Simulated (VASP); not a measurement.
# NiPdO4 (P1) in VASP: single point with PBE+U

Aim: the single point of NiPdO4 with PBE+U.

Program: VASP 6.6.1. These are calculated values, not measurements. Logs are shortened: lines on timing, memory, paths and dates and some standing lists are left out, and cuts for length are marked.

## (1) The cell of the first run

The typed cell holds 6 atoms: a = 3.699 Å, b = 3.673 Å, c = 5.221 Å, α = 89.83°, β = 89.84°, γ = 89.59°.

## (2) Single point, PBE+U

File INCAR:

```
SYSTEM = NiPdO4
ALGO = Normal
EDIFF = 1E-6
ENCUT = 520
GGA = PE
GGA_COMPAT = .FALSE.
ISIF = 2
ISMEAR = -5
LASPH = .TRUE.
LCHARG = .FALSE.
LDAU = .TRUE.
LDAUJ = 0 0.5 0
LDAUL = -1 2 -1
LDAUPRINT = 1
LDAUTYPE = 1
LDAUU = 0 2.7 0
LMAXMIX = 4
LREAL = .FALSE.
LWAVE = .FALSE.
NBANDS = 31
NELECT = 46.0
NELM = 200
PREC = Accurate
SIGMA = 0.1
```

File KPOINTS:

```
k-points
0
G
  5 5 4
  0 0 0
```

File POSCAR:

```
NiPdO4
1.0
   -2.6063600000      0.0052860000      2.6249360000
    2.5880520000      0.0055570000      2.6066270000
    0.0002710000      5.2209520000      0.0108440000
Pd Ni O
1 1 4
Direct
    0.0045400000      0.9785920000      0.0038130000
    0.5083410000      0.5003710000      0.5012060000
    0.9900690000      0.4821580000      0.2477410000
    0.4887270000      0.9768070000      0.7422050000
    0.0064210000      0.5048750000      0.7401140000
    0.5173120000      0.0012260000      0.2676060000
```

Potentials or basis: VASP PAW PBE potentials, release 64 (Pd, Ni, O).

Run with:

```bash
$ cat potpaw_PBE.64/Pd/POTCAR potpaw_PBE.64/Ni/POTCAR potpaw_PBE.64/O/POTCAR > POTCAR
$ mpirun -np 1 vasp_std > vasp.out
```

OUTCAR:

```text
SYSTEM = NiPdO4
   EDIFF = 1E-6
   ENCUT = 520
   GGA = PE
   ISIF = 2
   ISMEAR = -5
   LASPH = .TRUE.
   LREAL = .FALSE.
   NELECT = 46.0
   NELM = 200
   PREC = Accurate

 ion  position               nearest neighbor table
   1  0.005  0.979  0.004-   3 2.22   5 2.22   3 2.25   4 2.25   6 2.27   6 2.35   4 2.35   5 2.37

   2  0.508  0.500  0.501-   4 2.16   6 2.20   6 2.21   3 2.22   5 2.23   5 2.23   4 2.30   3 2.33

   3  0.990  0.482  0.248-   2 2.22   1 2.22   1 2.25   2 2.33
   4  0.489  0.977  0.742-   2 2.16   1 2.25   2 2.30   1 2.35
   5  0.006  0.505  0.740-   1 2.22   2 2.23   2 2.23   1 2.37
   6  0.517  0.001  0.268-   2 2.20   2 2.21   1 2.27   1 2.35

  LATTYP: Found a triclinic cell.
 ALAT       =     3.6732204334
 B/A-ratio  =     1.4141390011
 C/A-ratio  =     1.4213585499
 COS(alpha) =     0.0000967559
 COS(beta)  =     0.0030233191
 COS(gamma) =     0.7020674656

  Lattice vectors:

 A1 = (   2.5880520000,   0.0055570000,   2.6066270000)
 A2 = (   5.1944120000,   0.0002710000,  -0.0183090000)
 A3 = (   0.0002710000,   5.2209520000,   0.0108440000)

Analysis of symmetry for initial positions (statically):
=====================================================================
 Subroutine PRICEL returns:
 Original cell was already a primitive cell.

 Routine SETGRP: Setting up the symmetry group for a
 triclinic supercell.

 Subroutine GETGRP returns: Found  1 space group operations
 (whereof  1 operations were pure point group operations)
 out of a pool of  2 trial point group operations.

The static configuration has the point symmetry C_1 .

Analysis of symmetry for dynamics (positions and initial velocities):
=====================================================================
 Subroutine PRICEL returns:
 Original cell was already a primitive cell.

 Routine SETGRP: Setting up the symmetry group for a
 triclinic supercell.

[... 154 lines left out ...]
   NGX = 13   NGY = 13   NGZ = 19

atom =   2  type =  2  l = 2

 onsite density matrix

spin component  1

  0.7562 -0.0278 -0.0041 -0.0067 -0.0037
 -0.0278  0.7656  0.0026 -0.0402 -0.0019
 -0.0041  0.0026  0.9501  0.0041  0.0013
 -0.0067 -0.0402  0.0041  0.7751  0.0064
 -0.0037 -0.0019  0.0013  0.0064  0.9525

spin component  2

  0.7562 -0.0278 -0.0041 -0.0067 -0.0037
 -0.0278  0.7656  0.0026 -0.0402 -0.0019
 -0.0041  0.0026  0.9501  0.0041  0.0013
 -0.0067 -0.0402  0.0041  0.7751  0.0064
 -0.0037 -0.0019  0.0013  0.0064  0.9525

 occupancies and eigenvectors

  o =  0.7140  v =  0.5288  0.6807 -0.0073  0.5070  0.0001  0.0000  0.0000  0.0000  0.0000  0.0000      0.0000  0.0000  0.0000  0.0000  0.0000  0.0000  0.0000  0.0000  0.0000  0.0000
  o =  0.7140  v =  0.0000  0.0000  0.0000  0.0000  0.0000  0.5288  0.6807 -0.0073  0.5070  0.0001      0.0000  0.0000  0.0000  0.0000  0.0000  0.0000  0.0000  0.0000  0.0000  0.0000
  o =  0.7680  v =  0.8079 -0.2223  0.0336 -0.5438  0.0323  0.0000  0.0000  0.0000  0.0000  0.0000      0.0000  0.0000  0.0000  0.0000  0.0000  0.0000  0.0000  0.0000  0.0000  0.0000
  o =  0.7680  v =  0.0000  0.0000  0.0000  0.0000  0.0000  0.8079 -0.2223  0.0336 -0.5438  0.0323      0.0000  0.0000  0.0000  0.0000  0.0000  0.0000  0.0000  0.0000  0.0000  0.0000
  o =  0.8142  v =  0.0000  0.0000  0.0000  0.0000  0.0000  0.2584 -0.6977  0.0015  0.6673 -0.0335      0.0000  0.0000  0.0000  0.0000  0.0000  0.0000  0.0000  0.0000  0.0000  0.0000
  o =  0.8142  v =  0.2584 -0.6977  0.0015  0.6673 -0.0335  0.0000  0.0000  0.0000  0.0000  0.0000      0.0000  0.0000  0.0000  0.0000  0.0000  0.0000  0.0000  0.0000  0.0000  0.0000
  o =  0.9496  v = -0.0140  0.0191  0.9057  0.0021 -0.4233  0.0000  0.0000  0.0000  0.0000  0.0000      0.0000  0.0000  0.0000  0.0000  0.0000  0.0000  0.0000  0.0000  0.0000  0.0000
  o =  0.9496  v =  0.0000  0.0000  0.0000  0.0000  0.0000 -0.0140  0.0191  0.9057  0.0021 -0.4233      0.0000  0.0000  0.0000  0.0000  0.0000  0.0000  0.0000  0.0000  0.0000  0.0000
  o =  0.9536  v =  0.0000  0.0000  0.0000  0.0000  0.0000 -0.0259 -0.0091  0.4226  0.0450  0.9048      0.0000  0.0000  0.0000  0.0000  0.0000  0.0000  0.0000  0.0000  0.0000  0.0000
  o =  0.9536  v = -0.0259 -0.0091  0.4226  0.0450  0.9048  0.0000  0.0000  0.0000  0.0000  0.0000      0.0000  0.0000  0.0000  0.0000  0.0000  0.0000  0.0000  0.0000  0.0000  0.0000

 number of electron      46.0000005 magnetization

 Free energy of the ion-electron system (eV)
  ---------------------------------------------------
  ext. energy  EPLUGINS =         0.00000000
  ---------------------------------------------------
  free energy    TOTEN  =       -20.68849870 eV

  energy without entropy =      -20.68849870  energy(sigma->0) =      -20.68849870

 E-fermi :   4.3853     XC(G=0): -11.3165

 val. band max:        4.5457305362   @ k =   0.0000   0.0000   0.0000
 cond. band min:       4.3165841815   @ k =  -0.2000   0.2000   0.5000
 fundamental gap:     -0.2291463547
 Fermi energy:         4.3852997399

 k-point     1 :       0.0000    0.0000    0.0000
  band No.  band energies     occupation
      1     -14.7598      2.00000
      2     -13.6325      2.00000
      3     -12.9968      2.00000
      4     -12.1191      2.00000
      5      -2.4514      2.00000
      6      -1.6572      2.00000
[... 805 lines left out ...]
     30      13.3056      0.00000
     31      16.5000      0.00000

 [... further k-points ...]
[... 5 lines left out ...]
  --------------------------------------------------------------------------------------
  -------------------------------------------------------------------------------------
  Total       13.3417985     12.8380108     13.3254349     -2.1951522      0.1460519     -1.0086361
  in kB      301.3315681    289.9532550    300.9619865    -49.5786723      3.2986596    -22.7805799
  external PRESSURE =     297.4156032 kB  Pullay stress =       0.0000000 kB

 VOLUME and BASIS-vectors are now :
 -----------------------------------------------------------------------------
  energy-cutoff  :      520.00
  volume of cell :       70.94
      direct lattice vectors                 reciprocal lattice vectors
    -2.606360000  0.005286000  2.624936000    -0.191843168 -0.000385666  0.190476903
     2.588052000  0.005557000  2.606627000     0.193190726 -0.000408450  0.191824387
     0.000271000  5.220952000  0.010844000    -0.000011392  0.191536775 -0.000397021

 POSITION                                       TOTAL-FORCE (eV/Angst)
 -----------------------------------------------------------------------------------
      2.52082      0.02537      2.56278         0.252216     -0.200027      0.239972
     -0.02980      2.62224      2.64408        -0.070941      0.149015      0.075176
     -1.33256      1.30136      3.85836        -0.024852     -0.073940      0.090947
      1.25443      3.88303      3.83710         0.038323      0.086301     -0.094029
      1.29011      3.86694      1.34090        -0.129598      0.019502     -0.248222
     -1.34506      1.39990      1.36401        -0.065148      0.019149     -0.063845
 -----------------------------------------------------------------------------------
    total drift:                               -0.000232     -0.000362      0.000477

  FREE ENERGIE OF THE ION-ELECTRON SYSTEM (eV)
  ---------------------------------------------------
  free  energy   TOTEN  =       -20.6884986951 eV

  energy  without entropy=      -20.6884986951  energy(sigma->0) =      -20.68849870
```

OSZICAR:

```text
N       E                     dE             d eps       ncg     rms          rms(c)
DAV:   1     0.426700047323E+03    0.42670E+03   -0.23012E+04  3162   0.160E+03
DAV:   2     0.101805667418E+02   -0.41652E+03   -0.38280E+03  3536   0.397E+02
DAV:   3    -0.297432401174E+02   -0.39924E+02   -0.38488E+02  3639   0.133E+02
[... 18 lines left out ...]
DAV:  22    -0.206885109944E+02    0.11512E-04   -0.51452E-06  3265   0.239E-02    0.890E-03
DAV:  23    -0.206885013387E+02    0.96557E-05   -0.12263E-06  2330   0.151E-02    0.250E-03
DAV:  24    -0.206885029324E+02   -0.15937E-05   -0.39329E-07  1917   0.773E-03    0.485E-03
DAV:  25    -0.206884985648E+02    0.43677E-05   -0.46746E-07  1889   0.930E-03    0.115E-03
DAV:  26    -0.206884986951E+02   -0.13031E-06   -0.51161E-08  1812   0.249E-03
   1 F= -.20688499E+02 E0= -.20688499E+02  d E =0.000000E+00
```

stdout:

```text
POSCAR found type information on POSCAR PdNiO
 POSCAR found :  3 types and       6 ions
 scaLAPACK will be used
 LDA part: xc-table for (Slater+PW92), standard interpolation
 POSCAR, INCAR and KPOINTS ok, starting setup
 FFT: planning ... GRIDC
 FFT: planning ... GRID_SOFT
 FFT: planning ... GRID
 WAVECAR not read
 entering main loop
 the old and the new charge density differ
 old charge density:    44.00000 new   46.00000
    0.364E+01
 -----------------------------------------------------------------------------
|                                                                             |
|           W    W    AA    RRRRR   N    N  II  N    N   GGGG   !!!           |
|           W    W   A  A   R    R  NN   N  II  NN   N  G    G  !!!           |
|           W    W  A    A  R    R  N N  N  II  N N  N  G       !!!           |
|           W WW W  AAAAAA  RRRRR   N  N N  II  N  N N  G  GGG   !            |
|           WW  WW  A    A  R   R   N   NN  II  N   NN  G    G                |
|           W    W  A    A  R    R  N    N  II  N    N   GGGG   !!!           |
|                                                                             |
|     Tetrahedron method does not include variations of the Fermi             |
|     occupations, so forces and stress will be inaccurate. We suggest        |
|     using a different smearing scheme ISMEAR = 1 or 2 for metals in         |
|     relaxations.                                                            |
|                                                                             |
 -----------------------------------------------------------------------------
```

Wall time 3.2 min (1 thread of Oxide Virtual Turin-like, shared host); peak memory 0.22 GiB.

Results:

* Free energy: -20.6885 eV
* Largest force: 0.402 eV/Å

Forces on the atoms (eV/Å):
```
Pd   0.252 -0.200  0.240
Ni  -0.071  0.149  0.075
O   -0.025 -0.074  0.091
O    0.038  0.086 -0.094
O   -0.130  0.020 -0.248
O   -0.065  0.019 -0.064
```

Eigenvalues of the final occupation matrices:
| site | spin | trace | eigenvalues |
| --- | --- | --- | --- |
| site 2 d | 1 | 4.20 | 0.71 0.77 0.81 0.95 0.95 |
| site 2 d | 2 | 4.20 | 0.71 0.77 0.81 0.95 0.95 |

Caveat: the cell carries a net charge on a neutralising background, which shifts energy and pressure; the cell is charged against a uniform background, so pressure and absolute levels hang on convention; the run has no spin polarisation; U without spin polarisation on a metal has little footing; tetrahedron occupations give inexact forces and stress in metals. Spin polarisation is off, so any magnetic state and its effect on volume and gap are missing.
